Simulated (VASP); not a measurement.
# P (R-3m) in VASP: further runs

The runs below take P through relaxation of cell and atoms, with r2SCAN, r2SCAN+D3(BJ), r2SCAN+D4, r2SCAN+rVV10.

Everything below comes from runs of VASP 6.6.1. Logs are shortened: lines on timing, memory, paths and dates and some standing lists are left out, and cuts for length are marked.

**1. The cell of the first run**

It takes space group R-3m (No. 166, trigonal). Conventional cell: a = 3.451 Å, b = 3.451 Å, c = 9.389 Å, α = 90.00°, β = 90.00°, γ = 120.00°. P (site symmetry 3m) has 6 P at 2.29 to 2.82 Å within 3.0 Å.

**2. Relaxation of cell and atoms, r2SCAN, target pressure 30 GPa, at which the enthalpy is minimised**

POSCAR

```
P
1.0
    1.7257251780      0.9963478961      3.1296800121
   -1.7257251780      0.9963478961      3.1296800121
    0.0000000000     -1.9926957921      3.1296800121
P
2
Direct
    0.7729197500      0.7729197500      0.7729197500
    0.2270802500      0.2270802500      0.2270802500
```

INCAR.step1

```
SYSTEM = P
PREC = Accurate ; ENCUT = 600
ISMEAR = -1 ; SIGMA = 0.05
LREAL = .FALSE. ; LASPH = .TRUE.
NELM = 100 ; GGA = PE
ALGO = Normal ; EDIFF = 1E-4
LWAVE = .TRUE. ; LCHARG = .FALSE.
```

INCAR.step2

```
SYSTEM = P
PREC = Accurate ; ENCUT = 600
EDIFF = 1E-6 ; ISMEAR = -1
SIGMA = 0.05 ; LREAL = .FALSE.
LASPH = .TRUE. ; NELM = 100
ALGO = Normal ; ISIF = 3
LWAVE = .FALSE. ; LCHARG = .FALSE.
METAGGA = R2SCAN ; LMIXTAU = .TRUE.
IBRION = 2 ; NSW = 60
EDIFFG = -0.01 ; PSTRESS = 300.0
ISTART = 1
```

KPOINTS

```
regular mesh
0
G
  9 9 9
  0 0 0
```

Potentials or basis: VASP PAW PBE potentials, release 64 (P).

On the command line:

```
$ cat potpaw_PBE.64/P/POTCAR > POTCAR
$ cp INCAR.step1 INCAR
$ mpirun -np 1 vasp_std > vasp.out
$ cp INCAR.step2 INCAR
$ mpirun -np 1 vasp_std > vasp.out
```

OUTCAR:

```text
SYSTEM = P
   PREC = Accurate
   ENCUT = 600
   EDIFF = 1E-6
   ISMEAR = -1
   LREAL = .FALSE.
   LASPH = .TRUE.
   NELM = 100
   ISIF = 3
   METAGGA = R2SCAN
   IBRION = 2
   NSW = 60
   EDIFFG = -0.01
   PSTRESS = 300.0
   ISTART = 1

 ion  position               nearest neighbor table
   1  0.773  0.773  0.773-   2 2.29   2 2.29   2 2.29   2 2.82   2 2.82   2 2.82
   2  0.227  0.227  0.227-   1 2.29   1 2.29   1 2.29   1 2.82   1 2.82   1 2.82

  LATTYP: Found a trigonal (rhomboedric) cell.
 ALAT       =     3.7102201415
 COS(alpha) =     0.5673129383

  Lattice vectors:

 A1 = (   1.7257251780,   0.9963478961,   3.1296800121)
 A2 = (  -1.7257251780,   0.9963478961,   3.1296800121)
 A3 = (   0.0000000000,  -1.9926957921,   3.1296800121)

Analysis of symmetry for initial positions (statically):
=====================================================================
 Subroutine PRICEL returns:
 Original cell was already a primitive cell.

 Routine SETGRP: Setting up the symmetry group for a
 trigonal (rhombohedral) supercell.

 Subroutine GETGRP returns: Found 12 space group operations
 (whereof 12 operations were pure point group operations)
 out of a pool of 12 trial point group operations.

The static configuration has the point symmetry D_3d.

Analysis of symmetry for dynamics (positions and initial velocities):
=====================================================================
 Subroutine PRICEL returns:
 Original cell was already a primitive cell.

 Routine SETGRP: Setting up the symmetry group for a
 trigonal (rhombohedral) supercell.

 Subroutine GETGRP returns: Found 12 space group operations
 (whereof 12 operations were pure point group operations)
 out of a pool of 12 trial point group operations.

The dynamic configuration has the point symmetry D_3d.

 Subroutine INISYM returns: Found 12 space group operations
 (whereof 12 operations are pure point group operations),
 and found     1 'primitive' translations

----------------------------------------------------------------------------------------

                                     Primitive cell

  volume of cell :      32.2875

  direct lattice vectors                    reciprocal lattice vectors
     1.725725178  0.996347896  3.129680012     0.289733271  0.167277582  0.106507161
    -1.725725178  0.996347896  3.129680012    -0.289733271  0.167277582  0.106507161
     0.000000000 -1.992695792  3.129680012     0.000000000 -0.334555164  0.106507161

  length of vectors
     3.710220141  3.710220141  3.710220141     0.351099605  0.351099605  0.351099605

  position of ions in fractional coordinates (direct lattice)
     0.772919750  0.772919750  0.772919750
     0.227080250  0.227080250  0.227080250

  ion indices of the primitive-cell ions
   primitive index   ion index
                 1           1
                 2           2

----------------------------------------------------------------------------------------

 KPOINTS: regular mesh

Automatic generation of k-mesh.
 Grid dimensions read from file:
 generate k-points for:    9    9    9

 Generating k-lattice:

  Cartesian coordinates                     Fractional coordinates (reciprocal lattice)
     0.032192586  0.018586398  0.011834129     0.111111111  0.000000000  0.000000000
    -0.032192586  0.018586398  0.011834129     0.000000000  0.111111111  0.000000000
     0.000000000 -0.037172796  0.011834129    -0.000000000 -0.000000000  0.111111111

  Length of vectors
     0.039011067  0.039011067  0.039011067

  Shift w.r.t. Gamma in fractional coordinates (k-lattice)
     0.000000000  0.000000000  0.000000000

 Subroutine IBZKPT returns following result:
 ===========================================

 Found     85 irreducible k-points:

 Following reciprocal coordinates:
            Coordinates               Weight
  0.000000  0.000000  0.000000      1.000000
  0.111111 -0.000000  0.000000      6.000000
  0.222222  0.000000  0.000000      6.000000
  0.333333 -0.000000 -0.000000      6.000000
  0.444444  0.000000  0.000000      6.000000
  0.111111  0.111111  0.000000      6.000000
[... 16 lines left out ...]
 -0.333333  0.333333  0.000000      6.000000
  0.444444  0.444444  0.000000      6.000000
 [... further k-points ...]
   k-points           NKPTS =     85   k-points in BZ     NKDIM =     85   number of bands    NBANDS=      9
   number of dos      NEDOS =    301   number of ions     NIONS =      2
   total plane-waves  NPLWV =  27000
   dimension x,y,z NGX =    30 NGY =   30 NGZ =   30
   dimension x,y,z NGXF=    60 NGYF=   60 NGZF=   60
   ions per type =               2
   NGX,Y,Z   is equivalent  to a cutoff of  13.44, 13.44, 13.44 a.u.
   NGXF,Y,Z  is equivalent  to a cutoff of  26.88, 26.88, 26.88 a.u.
 SYSTEM =  P
   PREC   = accura    normal or accurate (medium, high low for compatibility)
   ISTART =      1    job   : 0-new  1-cont  2-samecut
   ICHARG =      0    charge: 1-file 2-atom 10-const
   ISPIN  =      1    spin polarized calculation?
   LNONCOLLINEAR =      F non collinear calculations
   LSORBIT =      F    spin-orbit coupling
   LASPH  =      T    aspherical Exc in radial PAW
   ENCUT  =  600.0 eV  44.10 Ry    6.64 a.u.   7.41  7.41  7.41*2*pi/ulx,y,z
   NELM   =    100;   NELMIN=  2; NELMDL=  0     # of ELM steps
   EDIFF  = 0.1E-05   stopping-criterion for ELM
   LREAL  =      F    real-space projection
   EDIFFG = -.1E-01   stopping-criterion for IOM
   NSW    =     60    number of steps for IOM
   IBRION =      2    ionic relax: 0-MD 1-quasi-New 2-CG
   NFREE  =      1    steps in history (QN), initial steepest desc. (CG)
   ISIF   =      3    stress and relaxation
   ISYM   =      2    0-nonsym 1-usesym 2-fastsym
   POTIM  = 0.5000    time-step for ionic-motion
   TEBEG  =    0.0;   TEEND  =   0.0 temperature during run
   PSTRESS=  300.0 pullay stress
   NELECT =      10.0000    total number of electrons
   NUPDOWN=      -1.0000    fix difference up-down
   EMIN   =  10.00;   EMAX   =-10.00  energy-range for DOS
   EFERMI =   0.00;   METHOD = LEGACY
   ISMEAR =    -1;   SIGMA  =   0.05  broadening in eV -4-tet -1-fermi 0-gaus
   EFERMI_NEDOS =   21; number of points for ismear=-14 and -15
   IALGO  =     38    algorithm
   IMIX   =      4    mixing-type and parameters
     AMIX     =   0.40;   BMIX     =  1.00
     AMIX_MAG =   1.60;   BMIX_MAG =  1.00
  volume/ion in A,a.u.               =      16.14       108.94
  Fermi-wavevector in a.u.,A,eV,Ry     =   1.107636  2.093128 16.692396  1.226857
  Thomas-Fermi vector in A             =   2.244152
   LORBIT       =      0    0 simple, 1 ext, 2 COOP (PROOUT), +10 PAW based schemes
   METAGGA = R2SCAN    functional components
   LHFCALC =     F    Hartree Fock is set to
   AEXX    =    0.0000 exact exchange contribution
   IVDW    =     0    specifies the selected vdW correction
   LEPSILON=     F    determine dielectric tensor
   LRPA    =     F    only Hartree local field effects (RPA)
 conjugate gradient relaxation of ions
 non-spin polarized calculation
  energy-cutoff  :      600.00
  volume of cell :       32.29
 maximum number of plane-waves:      1090
 NGX is ok and might be reduce to    30

--------------------------------------- Ionic step        1  -------------------------------------------

 number of electron      10.0000000 magnetization

 Free energy of the ion-electron system (eV)
  ---------------------------------------------------
  ext. energy  EPLUGINS =         0.00000000
  ---------------------------------------------------
  free energy    TOTEN  =       -17.78177604 eV

  energy without entropy =      -17.77941891  energy(sigma->0) =      -17.78059748

 E-fermi :   9.1699     XC(G=0): -11.2925

 val. band max:        9.0177703073   @ k =   0.4444   0.0000   0.0000
 cond. band min:       9.1801559419   @ k =   0.3333   0.1111   0.1111
 fundamental gap:      0.1623856346
 Fermi energy:         9.1699218010

 k-point     1 :       0.0000    0.0000    0.0000
  band No.  band energies     occupation
      1      -8.3973      2.00000
      2       5.3572      2.00000
      3       5.5804      2.00000
      4       5.8228      2.00000
      5       5.8228      2.00000
      6      10.5092      0.00000
      7      11.8046      0.00000
      8      11.8046      0.00000
      9      15.1653      0.00000
[... 265 lines left out ...]
 k-point    24 :       0.4444    0.4444    0.0000
  band No.  band energies     occupation
      1      -4.8314      2.00000
      2      -1.2629      2.00000
      3       1.9611      2.00000
      4       3.2644      2.00000
      5       3.4129      2.00000
      6       9.3162      0.10185
      7      15.3691      0.00000
      8      16.7901      0.00000
      9      17.4153      0.00000

 [... further k-points ...]

------------------------ aborting loop because EDIFF is reached ----------------------------------------

  FORCE on cell =-STRESS in cart. coord.  units (eV):
  Direction    XX          YY          ZZ          XY          YZ          ZX
  --------------------------------------------------------------------------------------
  -------------------------------------------------------------------------------------
  Total        0.0646514      0.0646514     -0.0179464     -0.0000000     -0.0000000      0.0000000
  in kB        3.2081496      3.2081496     -0.8905424     -0.0000000     -0.0000000      0.0000000
  external PRESSURE =    -298.1580811 kB  Pullay stress =     300.0000000 kB
[... 93 lines left out ...]
  FREE ENERGIE OF THE ION-ELECTRON SYSTEM (eV)
  ---------------------------------------------------
  free  energy   TOTEN  =       -17.3756500545 eV

  energy  without entropy=      -17.3737409460  energy(sigma->0) =      -17.37469550

  enthalpy is  TOTEN    =       -12.4037232782 eV   P V=        4.9719267763

[... ionic steps 4 to 12 ...]

--------------------------------------- Ionic step       13  -------------------------------------------

 number of electron      10.0000000 magnetization

------------------------ aborting loop because EDIFF is reached ----------------------------------------

  FORCE on cell =-STRESS in cart. coord.  units (eV):
  Direction    XX          YY          ZZ          XY          YZ          ZX
  --------------------------------------------------------------------------------------
  -------------------------------------------------------------------------------------
  Total        4.6022573      4.6022573      4.5916871      0.0000000      0.0000000      0.0000000
  in kB      301.0424478    301.0424478    300.3510277      0.0000000      0.0000000      0.0000000
  external PRESSURE =       0.8119745 kB  Pullay stress =     300.0000000 kB
[... 61 lines left out ...]
  enthalpy is  TOTEN    =       -12.7085127679 eV   P V=        4.5907060838

--------------------------------------- Ionic step       15  -------------------------------------------

 number of electron      10.0000000 magnetization

 Free energy of the ion-electron system (eV)
  ---------------------------------------------------
  ext. energy  EPLUGINS =         0.00000000
  ---------------------------------------------------
  free energy    TOTEN  =       -17.29777680 eV

  energy without entropy =      -17.29304586  energy(sigma->0) =      -17.29541133

 E-fermi :  12.2944     XC(G=0): -12.6929

 val. band max:       12.2265574917   @ k =   0.3333   0.3333   0.3333
 cond. band min:      12.2946358397   @ k =   0.4444   0.2222   0.2222
 fundamental gap:      0.0680783480
 Fermi energy:        12.2943677501

 k-point     1 :       0.0000    0.0000    0.0000
  band No.  band energies     occupation
      1      -7.0520      2.00000
      2       9.5620      2.00000
      3       9.5620      2.00000
      4       9.8413      2.00000
      5      13.1484      0.00000
      6      16.3499      0.00000
      7      16.4616      0.00000
      8      16.4616      0.00000
      9      18.7785      0.00000
[... 265 lines left out ...]
 k-point    24 :       0.4444    0.4444    0.0000
  band No.  band energies     occupation
      1      -2.1018      2.00000
      2       2.1432      2.00000
      3       4.8324      2.00000
      4       5.7210      2.00000
      5       5.9141      2.00000
      6      12.3904      0.25578
      7      22.0503      0.00000
      8      22.3073      0.00000
      9      22.3528      0.00000

 [... further k-points ...]

------------------------ aborting loop because EDIFF is reached ----------------------------------------

  FORCE on cell =-STRESS in cart. coord.  units (eV):
  Direction    XX          YY          ZZ          XY          YZ          ZX
  --------------------------------------------------------------------------------------
  -------------------------------------------------------------------------------------
  Total        4.5741687      4.5741687      4.5705635      0.0000000      0.0000000      0.0000000
  in kB      299.0134310    299.0134310    298.7777634      0.0000000      0.0000000      0.0000000
  external PRESSURE =      -1.0651249 kB  Pullay stress =     300.0000000 kB
[... 17 lines left out ...]
  FREE ENERGIE OF THE ION-ELECTRON SYSTEM (eV)
  ---------------------------------------------------
  free  energy   TOTEN  =       -17.2977767977 eV

  energy  without entropy=      -17.2930458576  energy(sigma->0) =      -17.29541133

  enthalpy is  TOTEN    =       -12.7085160431 eV   P V=        4.5892607546

 reached required accuracy - stopping structural energy minimisation
```

Run time: 12 min. Hardware: 1 thread of AMD EPYC 9R45 (Zen 5), shared host; peak memory 0.16 GiB.

Results:

```
Free energy                                                : -17.2978 eV
Relaxed volume                                             : 12.25 Å³/atom
Relaxed cell                                               : a = 3.253 Å, b = 3.253 Å, c = 3.253 Å, α = 60.30°, β = 60.30°, γ = 60.30°
Space group after relaxing (to 0.1 Å)                      : R-3m (No. 166)
Energy change on relaxing (the run minimises the enthalpy) : +242.0 meV/atom
Ionic steps                                                : 15
Pressure after relaxing                                    : 29.9 GPa
Largest force after relaxing                               : 0.009 eV/Å
Band gap on the k mesh                                     : zero (bands 5 and 6 overlap by 2.99 eV)
```

Forces on the atoms (eV/Å):
```
P    0.000  0.000 -0.009
P    0.000  0.000  0.009
```

The path:
```csv
step,energy change (eV),largest force (eV/Å),pressure (GPa),volume (Å³)
1,0.0000,0.0492,0.18,32.29
2,2.9748,5.3420,120.13,20.19
3,0.4061,1.3247,26.88,26.55
4,0.4581,1.4370,29.15,26.26
5,0.4788,1.4831,30.13,26.14
6,0.5044,0.9856,31.26,24.97
7,0.9138,0.0135,47.98,22.76
8,0.6464,0.2274,38.26,23.76
9,0.3047,0.2114,17.94,25.77
10,0.4859,0.0133,30.01,24.50
11,0.4887,0.0177,30.12,24.48
12,0.4876,0.0146,30.11,24.49
13,0.4869,0.0135,30.08,24.49
14,0.4826,0.0055,29.84,24.52
15,0.4840,0.0085,29.89,24.51
```

Final structure:
```yaml
crystal:
  lattice:
    - [1.63396, 0.94337, 2.65007]
    - [-1.63396, 0.94337, 2.65007]
    - [0.00000, -1.88674, 2.65007]
  atoms:
    - { symbol: P, position: [0.75694, 0.75694, 0.75694] }
    - { symbol: P, position: [0.24306, 0.24306, 0.24306] }
```

Levels at points of the mesh, in eV from the Fermi level:
| k point | band 1 | band 2 | band 3 | band 4 | band 5 | band 6 | band 7 | band 8 | band 9 |
| --- | --- | --- | --- | --- | --- | --- | --- | --- | --- |
| (0.00, 0.00, 0.00) | -19.35 | -2.73 | -2.73 | -2.45 | 0.85 | 4.06 | 4.17 | 4.17 | 6.48 |

Caveat: the cell is relaxed towards a set pressure, so the run minimises the enthalpy, not the energy; the volume moved by over 15 % at a fixed basis, so the end points are rough; the PAW data sets were made with another functional, which shifts forces and pressure a little.

**3. Relaxation of cell and atoms, r2SCAN**

POSCAR is that of step 2.

INCAR.step1

```
SYSTEM = P
PREC = Accurate
ENCUT = 600
ISMEAR = -1
SIGMA = 0.05
LREAL = .False.
LASPH = .True.
NELM = 100
GGA = PE
ALGO = Normal
EDIFF = 1E-4
LWAVE = .True.
LCHARG = .False.
```

INCAR.step2

```
SYSTEM = P
PREC = Accurate
ENCUT = 600
EDIFF = 1E-6
ISMEAR = -1
SIGMA = 0.05
LREAL = .False.
LASPH = .True.
NELM = 100
ALGO = Normal
ISIF = 3
LWAVE = .False.
LCHARG = .False.
METAGGA = R2SCAN
LMIXTAU = .True.
IBRION = 2
NSW = 60
EDIFFG = -0.01
ISTART = 1
```

KPOINTS

```
Automatic mesh
0
Gamma
  9 9 9
  0 0 0
```

Potentials or basis: VASP PAW PBE potentials, release 64 (P).

On the command line:

```
$ cat potpaw_PBE.64/P/POTCAR > POTCAR
$ cp INCAR.step1 INCAR
$ mpirun -np 1 vasp_std > vasp.out
$ cp INCAR.step2 INCAR
$ mpirun -np 1 vasp_std > vasp.out
```

Run time: 2.3 min. Hardware: 1 thread of AMD EPYC 9R45 (Zen 5), shared host; peak memory 0.15 GiB.

It converged, with:

- Free energy: -17.7821 eV
- Relaxed volume: 16.21 Å³/atom
- Relaxed cell: a = 3.711 Å, b = 3.711 Å, c = 3.711 Å, α = 55.57°, β = 55.57°, γ = 55.57°
- Space group after relaxing (to 0.1 Å): R-3m (No. 166)
- Energy gained by relaxing: 0.2 meV/atom
- Ionic steps: 3
- Pressure after relaxing: 0.0 GPa
- Largest force after relaxing: 0.004 eV/Å
- Band gap on the k mesh: zero (bands 5 and 6 overlap by 0.73 eV)

Forces on the atoms (eV/Å):
```
P    0.000  0.000  0.004
P    0.000  0.000 -0.004
```

Stress tensor (GPa, compression positive):
```
-0.05  0.00  0.00
 0.00 -0.05  0.00
 0.00  0.00  0.10
```

The path:
```tsv
step	energy change (eV)	largest force (eV/Å)	pressure (GPa)	volume (Å³)
1	0.0000	0.0492	0.18	32.29
2	-0.0003	0.0201	0.06	32.37
3	-0.0003	0.0044	0.00	32.42
```

Final structure:
```yaml
crystal:
  lattice:
    - [1.72981, 0.99870, 3.12763]
    - [-1.72981, 0.99870, 3.12763]
    - [0.00000, -1.99741, 3.12763]
  atoms:
    - { symbol: P, position: [0.77330, 0.77330, 0.77330] }
    - { symbol: P, position: [0.22670, 0.22670, 0.22670] }
```

Levels at points of the mesh, in eV from the Fermi level:
```
           k point  band 2  band 3  band 4  band 5  band 6  band 7  band 8  band 9
(0.00, 0.00, 0.00)   -3.83   -3.53   -3.39   -3.39    1.28    2.60    2.60    6.00
```

Caveat: the PAW data sets were made with another functional, which shifts forces and pressure a little.

[end of part 1 of 2]

The gap in the log of VASP goes by the Fermi energy; the results here count the filled bands.